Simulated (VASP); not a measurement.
# SiGe3Pt (Pm-3m) in VASP: a series of runs

Runs on SiGe3Pt. Level: PBE. Tasks: single point.

All numbers are computed with VASP 6.6.1; they aren't measurements. Logs are shortened: lines on timing, memory, paths and dates and some standing lists are left out, and cuts for length are marked.

### 1 The cell of the first run

The structure is cubic, space group Pm-3m (No. 221). The conventional cell has a = 4.697 Å, b = 4.697 Å, c = 4.697 Å, α = 90.00°, β = 90.00°, γ = 90.00°. Si (site symmetry m-3m) has 6 Ge at 2.35 Å within 3.1 Å. Ge (site symmetry 4/mmm) has 2 Si at 2.35 Å within 3.1 Å. Within 4.4 Å of Pt (site symmetry m-3m) lie 12 Ge at 3.32 Å and 8 Si at 4.07 Å.

The cell was generated, and may not be a known phase.

### 2 Single point, PBE

File INCAR:

```
PREC = Accurate ; ENCUT = 500
EDIFF = 1E-6 ; ISMEAR = 0
SIGMA = 0.2 ; LREAL = False
LASPH = True ; NELM = 120
ALGO = Normal ; ISIF = 2
LWAVE = False ; LCHARG = False
GGA = PE ; NBANDS = 36
GGA_COMPAT = False
```

File KPOINTS:

```
Automatic mesh
0
Gamma
  4 4 4
```

File POSCAR:

```
SiGe3Pt
1.0
    4.6974998799      0.0000000000      0.0000000000
    0.0000000000      4.6974998799      0.0000000000
    0.0000000000      0.0000000000      4.6974998799
Si Ge Pt
1 3 1
Direct
    0.5000000000      0.5000000000      0.5000000000
    0.0000000000      0.5000000000      0.5000000000
    0.5000000000      0.0000000000      0.5000000000
    0.5000000000      0.5000000000      0.0000000000
    0.0000000000      0.0000000000      0.0000000000
```

Potentials or basis: VASP PAW PBE potentials, release 64 (Si, Ge_d, Pt).

Command:

```sh
$ cat potpaw_PBE.64/Si/POTCAR potpaw_PBE.64/Ge_d/POTCAR potpaw_PBE.64/Pt/POTCAR > POTCAR
$ mpirun -np 1 vasp_std > vasp.out
```

OUTCAR:

```text
PREC = Accurate
   ENCUT = 500
   EDIFF = 1E-6
   ISMEAR = 0
   LREAL = False
   LASPH = True
   NELM = 120
   ISIF = 2
   GGA = PE

 ion  position               nearest neighbor table
   1  0.500  0.500  0.500-   2 2.35   3 2.35   4 2.35   4 2.35   3 2.35   2 2.35
   2  0.000  0.500  0.500-   1 2.35   1 2.35
   3  0.500  0.000  0.500-   1 2.35   1 2.35
   4  0.500  0.500  0.000-   1 2.35   1 2.35
   5  0.000  0.000  0.000-

  LATTYP: Found a simple cubic cell.
 ALAT       =     4.6974998799

  Lattice vectors:

 A1 = (   4.6974998799,   0.0000000000,   0.0000000000)
 A2 = (   0.0000000000,   4.6974998799,   0.0000000000)
 A3 = (   0.0000000000,   0.0000000000,   4.6974998799)

Analysis of symmetry for initial positions (statically):
=====================================================================
 Subroutine PRICEL returns:
 Original cell was already a primitive cell.

 Routine SETGRP: Setting up the symmetry group for a
 simple cubic supercell.

 Subroutine GETGRP returns: Found 48 space group operations
 (whereof 48 operations were pure point group operations)
 out of a pool of 48 trial point group operations.

The static configuration has the point symmetry O_h .

Analysis of symmetry for dynamics (positions and initial velocities):
=====================================================================
 Subroutine PRICEL returns:
 Original cell was already a primitive cell.

 Routine SETGRP: Setting up the symmetry group for a
 simple cubic supercell.

 Subroutine GETGRP returns: Found 48 space group operations
 (whereof 48 operations were pure point group operations)
 out of a pool of 48 trial point group operations.

The dynamic configuration has the point symmetry O_h .

 Subroutine INISYM returns: Found 48 space group operations
 (whereof 48 operations are pure point group operations),
 and found     1 'primitive' translations

----------------------------------------------------------------------------------------

                                     Primitive cell

  volume of cell :     103.6574

  direct lattice vectors                    reciprocal lattice vectors
     4.697499880  0.000000000  0.000000000     0.212879197  0.000000000  0.000000000
     0.000000000  4.697499880  0.000000000     0.000000000  0.212879197  0.000000000
[... 74 lines left out ...]
   ENCUT  =  500.0 eV  36.75 Ry    6.06 a.u.   8.56  8.56  8.56*2*pi/ulx,y,z
   NELM   =    120;   NELMIN=  2; NELMDL= -5     # of ELM steps
   EDIFF  = 0.1E-05   stopping-criterion for ELM
   LREAL  =      F    real-space projection
   EDIFFG = 0.1E-04   stopping-criterion for IOM
   NSW    =      0    number of steps for IOM
   IBRION =     -1    ionic relax: 0-MD 1-quasi-New 2-CG
   NFREE  =      0    steps in history (QN), initial steepest desc. (CG)
   ISIF   =      2    stress and relaxation
   ISYM   =      2    0-nonsym 1-usesym 2-fastsym
   POTIM  = 0.5000    time-step for ionic-motion
   TEBEG  =    0.0;   TEEND  =   0.0 temperature during run
   PSTRESS=    0.0 pullay stress
   NELECT =      56.0000    total number of electrons
   NUPDOWN=      -1.0000    fix difference up-down
   EMIN   =  10.00;   EMAX   =-10.00  energy-range for DOS
   EFERMI =   0.00;   METHOD = LEGACY
   ISMEAR =     0;   SIGMA  =   0.20  broadening in eV -4-tet -1-fermi 0-gaus
   EFERMI_NEDOS =   21; number of points for ismear=-14 and -15
   IALGO  =     38    algorithm
   IMIX   =      4    mixing-type and parameters
     AMIX     =   0.40;   BMIX     =  1.00
     AMIX_MAG =   1.60;   BMIX_MAG =  1.00
  volume/ion in A,a.u.               =      20.73       139.90
  Fermi-wavevector in a.u.,A,eV,Ry     =   1.333329  2.519627 24.187986  1.777767
  Thomas-Fermi vector in A             =   2.462196
   LORBIT       =      0    0 simple, 1 ext, 2 COOP (PROOUT), +10 PAW based schemes
   GGA     = PE    functional components
   LHFCALC =     F    Hartree Fock is set to
   AEXX    =    0.0000 exact exchange contribution
   IVDW    =     0    specifies the selected vdW correction
   LEPSILON=     F    determine dielectric tensor
   LRPA    =     F    only Hartree local field effects (RPA)
 non-spin polarized calculation
 Gauss-broadening in eV      SIGMA  =   0.20
  energy-cutoff  :      500.00
  volume of cell :      103.66
 maximum number of plane-waves:      2666
 NGX is ok and might be reduce to    36

 number of electron      56.0000083 magnetization

 Free energy of the ion-electron system (eV)
  ---------------------------------------------------
  ext. energy  EPLUGINS =         0.00000000
  ---------------------------------------------------
  free energy    TOTEN  =       -21.42582245 eV

  energy without entropy =      -21.38813876  energy(sigma->0) =      -21.40698061

 E-fermi :   5.6076     XC(G=0): -10.5955

 val. band max:        5.5337412931   @ k =   0.5000   0.2500   0.2500
 cond. band min:       5.7572769089   @ k =   0.5000   0.5000   0.0000
 fundamental gap:      0.2235356157
 Fermi energy:         5.6075680974

 k-point     1 :       0.0000    0.0000    0.0000
  band No.  band energies     occupation
      1     -19.0986      2.00000
      2     -19.0986      2.00000
      3     -19.0877      2.00000
      4     -19.0877      2.00000
      5     -19.0877      2.00000
      6     -19.0708      2.00000
[... 379 lines left out ...]
     35      10.5041      0.00000
     36      10.5041      0.00000

------------------------ aborting loop because EDIFF is reached ----------------------------------------

  FORCE on cell =-STRESS in cart. coord.  units (eV):
  Direction    XX          YY          ZZ          XY          YZ          ZX
  --------------------------------------------------------------------------------------
  -------------------------------------------------------------------------------------
  Total        0.0221063      0.0221063      0.0221063     -0.0000000     -0.0000000     -0.0000000
  in kB        0.3416854      0.3416854      0.3416854     -0.0000000     -0.0000000     -0.0000000
  external PRESSURE =       0.3416854 kB  Pullay stress =       0.0000000 kB

 VOLUME and BASIS-vectors are now :
 -----------------------------------------------------------------------------
  energy-cutoff  :      500.00
  volume of cell :      103.66
      direct lattice vectors                 reciprocal lattice vectors
     4.697499880  0.000000000  0.000000000     0.212879197  0.000000000  0.000000000
     0.000000000  4.697499880  0.000000000     0.000000000  0.212879197  0.000000000
     0.000000000  0.000000000  4.697499880     0.000000000  0.000000000  0.212879197

 POSITION                                       TOTAL-FORCE (eV/Angst)
 -----------------------------------------------------------------------------------
      2.34875      2.34875      2.34875         0.000000      0.000000      0.000000
      0.00000      2.34875      2.34875         0.000000      0.000000      0.000000
      2.34875      0.00000      2.34875         0.000000      0.000000      0.000000
      2.34875      2.34875      0.00000         0.000000      0.000000      0.000000
      0.00000      0.00000      0.00000         0.000000      0.000000      0.000000
 -----------------------------------------------------------------------------------
    total drift:                                0.000000      0.000000      0.000000

  FREE ENERGIE OF THE ION-ELECTRON SYSTEM (eV)
  ---------------------------------------------------
  free  energy   TOTEN  =       -21.4258224483 eV

  energy  without entropy=      -21.3881387623  energy(sigma->0) =      -21.40698061
```

OSZICAR:

```text
N       E                     dE             d eps       ncg     rms          rms(c)
DAV:   1     0.526785331370E+03    0.52679E+03   -0.26240E+04   916   0.359E+03
DAV:   2     0.687680454992E+02   -0.45802E+03   -0.44520E+03   720   0.843E+02
DAV:   3    -0.168656521119E+02   -0.85634E+02   -0.82826E+02   804   0.197E+02
DAV:   4    -0.221379295968E+02   -0.52723E+01   -0.52071E+01   832   0.556E+01
DAV:   5    -0.222856226364E+02   -0.14769E+00   -0.14759E+00   772   0.968E+00    0.665E+00
DAV:   6    -0.218503455281E+02    0.43528E+00   -0.57575E+00   876   0.952E+00    0.515E+00
DAV:   7    -0.214581181551E+02    0.39223E+00   -0.13887E+00   860   0.592E+00    0.244E+00
DAV:   8    -0.214329573183E+02    0.25161E-01   -0.20235E-01  1020   0.267E+00    0.909E-01
DAV:   9    -0.214280472633E+02    0.49101E-02   -0.74289E-02   796   0.171E+00    0.399E-01
DAV:  10    -0.214257613275E+02    0.22859E-02   -0.10304E-02   820   0.577E-01    0.119E-01
DAV:  11    -0.214258280098E+02   -0.66682E-04   -0.93831E-04   832   0.248E-01    0.507E-02
DAV:  12    -0.214258199743E+02    0.80355E-05   -0.83382E-05   904   0.867E-02    0.136E-02
DAV:  13    -0.214258225916E+02   -0.26173E-05   -0.22067E-05   924   0.445E-02    0.939E-03
DAV:  14    -0.214258224483E+02    0.14335E-06   -0.79217E-07   476   0.643E-03
   1 F= -.21425822E+02 E0= -.21406981E+02  d E =-.376837E-01
```

Run time: 25 s. Hardware: 1 thread of Intel Xeon (Emerald Rapids), shared host; peak memory 0.22 GiB.

Results:

- Free energy: -21.4258 eV
- Pressure: 0.0 GPa
- Band gap on the k mesh: zero (bands 28 and 29 overlap by 2.32 eV)

Caveat: spin-orbit coupling is left out, which moves the levels of the heavy elements.

### 3 Single point, PBE

This run uses another cell than the first one, of 23.14 Å³/atom.

File INCAR:

```
  PREC = Accurate
  ENCUT = 500
  EDIFF = 1E-6
  ISMEAR = 0
  SIGMA = 0.2
  LREAL = F
  LASPH = T
  NELM = 120
  ALGO = Normal
  ISIF = 2
  LWAVE = F
  LCHARG = T
  GGA = PE
  LELF = T
  LVHAR = T
  NBANDS = 36
  GGA_COMPAT = F
```

KPOINTS is that of step 2.

File POSCAR:

```
SiGe3Pt
1.0
    4.8725149173      0.0000000000      0.0000000000
    0.0000000000      4.8725149173      0.0000000000
    0.0000000000      0.0000000000      4.8725149173
Si Ge Pt
1 3 1
Direct
    0.0000000000      0.0000000000      0.0000000000
    0.0000000000      0.5000000000      0.5000000000
    0.5000000000      0.0000000000      0.5000000000
    0.5000000000      0.5000000000      0.0000000000
    0.5000000000      0.5000000000      0.5000000000
```

Potentials or basis: VASP PAW PBE potentials, release 64 (Si, Ge_d, Pt).

Command:

```sh
$ cat potpaw_PBE.64/Si/POTCAR potpaw_PBE.64/Ge_d/POTCAR potpaw_PBE.64/Pt/POTCAR > POTCAR
$ mpirun -np 1 vasp_std > vasp.out
```

OUTCAR:

```text
PREC = Accurate
   ENCUT = 500
   EDIFF = 1E-6
   ISMEAR = 0
   LREAL = F
   LASPH = T
   NELM = 120
   ISIF = 2
   GGA = PE

 ion  position               nearest neighbor table
   1  0.000  0.000  0.000-
   2  0.000  0.500  0.500-   5 2.44   5 2.44
   3  0.500  0.000  0.500-   5 2.44   5 2.44
   4  0.500  0.500  0.000-   5 2.44   5 2.44
   5  0.500  0.500  0.500-   2 2.44   3 2.44   4 2.44   4 2.44   3 2.44   2 2.44

  LATTYP: Found a simple cubic cell.
 ALAT       =     4.8725149173

  Lattice vectors:

 A1 = (   4.8725149173,   0.0000000000,   0.0000000000)
 A2 = (   0.0000000000,   4.8725149173,   0.0000000000)
 A3 = (   0.0000000000,   0.0000000000,   4.8725149173)

Analysis of symmetry for initial positions (statically):
=====================================================================
 Subroutine PRICEL returns:
 Original cell was already a primitive cell.

 Routine SETGRP: Setting up the symmetry group for a
 simple cubic supercell.

 Subroutine GETGRP returns: Found 48 space group operations
 (whereof 48 operations were pure point group operations)
 out of a pool of 48 trial point group operations.

The static configuration has the point symmetry O_h .

Analysis of symmetry for dynamics (positions and initial velocities):
=====================================================================
 Subroutine PRICEL returns:
 Original cell was already a primitive cell.

 Routine SETGRP: Setting up the symmetry group for a
 simple cubic supercell.

 Subroutine GETGRP returns: Found 48 space group operations
 (whereof 48 operations were pure point group operations)
 out of a pool of 48 trial point group operations.

The dynamic configuration has the point symmetry O_h .

 Subroutine INISYM returns: Found 48 space group operations
[... 105 lines left out ...]
   IALGO  =     38    algorithm
   IMIX   =      4    mixing-type and parameters
     AMIX     =   0.40;   BMIX     =  1.00
     AMIX_MAG =   1.60;   BMIX_MAG =  1.00
  volume/ion in A,a.u.               =      23.14       156.13
  Fermi-wavevector in a.u.,A,eV,Ry     =   1.285438  2.429125 22.481584  1.652350
  Thomas-Fermi vector in A             =   2.417572
   LORBIT       =      0    0 simple, 1 ext, 2 COOP (PROOUT), +10 PAW based schemes
   GGA     = PE    functional components
   LHFCALC =     F    Hartree Fock is set to
   AEXX    =    0.0000 exact exchange contribution
   IVDW    =     0    specifies the selected vdW correction
   LEPSILON=     F    determine dielectric tensor
   LRPA    =     F    only Hartree local field effects (RPA)
 non-spin polarized calculation
 Gauss-broadening in eV      SIGMA  =   0.20
  energy-cutoff  :      500.00
  volume of cell :      115.68
 maximum number of plane-waves:      3016
 NGX is ok and might be reduce to    36

 number of electron      55.9999896 magnetization

 Free energy of the ion-electron system (eV)
  ---------------------------------------------------
  ext. energy  EPLUGINS =         0.00000000
  ---------------------------------------------------
  free energy    TOTEN  =       -22.21104885 eV

  energy without entropy =      -22.14935377  energy(sigma->0) =      -22.18020131

 E-fermi :   5.3672     XC(G=0): -10.0895

 val. band max:        5.0692976049   @ k =   0.5000   0.5000   0.0000
 cond. band min:       5.4404065873   @ k =   0.5000   0.5000   0.0000
 fundamental gap:      0.3711089823
 Fermi energy:         5.3672048820

 k-point     1 :       0.0000    0.0000    0.0000
  band No.  band energies     occupation
      1     -20.0140      2.00000
      2     -20.0140      2.00000
      3     -20.0068      2.00000
      4     -20.0068      2.00000
      5     -20.0068      2.00000
      6     -19.9953      2.00000
[... 379 lines left out ...]
     35      12.3060      0.00000
     36      12.3060      0.00000

------------------------ aborting loop because EDIFF is reached ----------------------------------------

  FORCE on cell =-STRESS in cart. coord.  units (eV):
  Direction    XX          YY          ZZ          XY          YZ          ZX
  --------------------------------------------------------------------------------------
  -------------------------------------------------------------------------------------
  Total        0.2771673      0.2771673      0.2771673      0.0000000      0.0000000     -0.0000000
  in kB        3.8387786      3.8387786      3.8387786      0.0000000      0.0000000     -0.0000000
  external PRESSURE =       3.8387786 kB  Pullay stress =       0.0000000 kB

 VOLUME and BASIS-vectors are now :
 -----------------------------------------------------------------------------
  energy-cutoff  :      500.00
  volume of cell :      115.68
      direct lattice vectors                 reciprocal lattice vectors
     4.872514917  0.000000000  0.000000000     0.205232825  0.000000000  0.000000000
     0.000000000  4.872514917  0.000000000     0.000000000  0.205232825  0.000000000
     0.000000000  0.000000000  4.872514917     0.000000000  0.000000000  0.205232825

 POSITION                                       TOTAL-FORCE (eV/Angst)
 -----------------------------------------------------------------------------------
      0.00000      0.00000      0.00000         0.000000      0.000000      0.000000
      0.00000      2.43626      2.43626         0.000000      0.000000      0.000000
      2.43626      0.00000      2.43626         0.000000      0.000000      0.000000
      2.43626      2.43626      0.00000         0.000000      0.000000      0.000000
      2.43626      2.43626      2.43626         0.000000      0.000000      0.000000
 -----------------------------------------------------------------------------------
    total drift:                                0.000000      0.000000      0.000000

  FREE ENERGIE OF THE ION-ELECTRON SYSTEM (eV)
  ---------------------------------------------------
  free  energy   TOTEN  =       -22.2110488510 eV

  energy  without entropy=      -22.1493537689  energy(sigma->0) =      -22.18020131
```

OSZICAR:

```text
N       E                     dE             d eps       ncg     rms          rms(c)
DAV:   1     0.508993888530E+03    0.50899E+03   -0.25962E+04   860   0.344E+03
DAV:   2     0.640770680122E+02   -0.44492E+03   -0.43219E+03   720   0.785E+02
DAV:   3    -0.177322354848E+02   -0.81809E+02   -0.79911E+02   796   0.194E+02
DAV:   4    -0.226106557156E+02   -0.48784E+01   -0.47995E+01   840   0.528E+01
DAV:   5    -0.227265398545E+02   -0.11588E+00   -0.11574E+00   776   0.869E+00    0.124E+01
DAV:   6    -0.224457337832E+02    0.28081E+00   -0.28800E+00   796   0.789E+00    0.818E+00
DAV:   7    -0.222621086165E+02    0.18363E+00   -0.80052E-01   792   0.497E+00    0.414E+00
DAV:   8    -0.222132466510E+02    0.48862E-01   -0.13531E-01   880   0.262E+00    0.344E-01
DAV:   9    -0.222109350535E+02    0.23116E-02   -0.24879E-02   828   0.123E+00    0.193E-01
DAV:  10    -0.222110580569E+02   -0.12300E-03   -0.19854E-03   928   0.423E-01    0.711E-02
DAV:  11    -0.222110542134E+02    0.38434E-05   -0.10877E-04   828   0.694E-02    0.230E-02
DAV:  12    -0.222110485252E+02    0.56883E-05   -0.32267E-05   932   0.642E-02    0.789E-03
DAV:  13    -0.222110488510E+02   -0.32586E-06   -0.12090E-06   516   0.915E-03
   1 F= -.22211049E+02 E0= -.22180201E+02  d E =-.616951E-01
```

Wall time 24 s (1 thread of Intel Xeon 8481C, shared host); peak memory 0.22 GiB.

Results:

```yaml
Free_energy: -22.2110 eV
Pressure: 0.4 GPa
Band_gap_on_the_k_mesh: zero (bands 28 and 29 overlap by 1.24 eV)
```

Caveat: spin-orbit coupling is left out, which moves the levels of the heavy elements.

The gap in the log of VASP goes by the Fermi energy; the results here count the filled bands.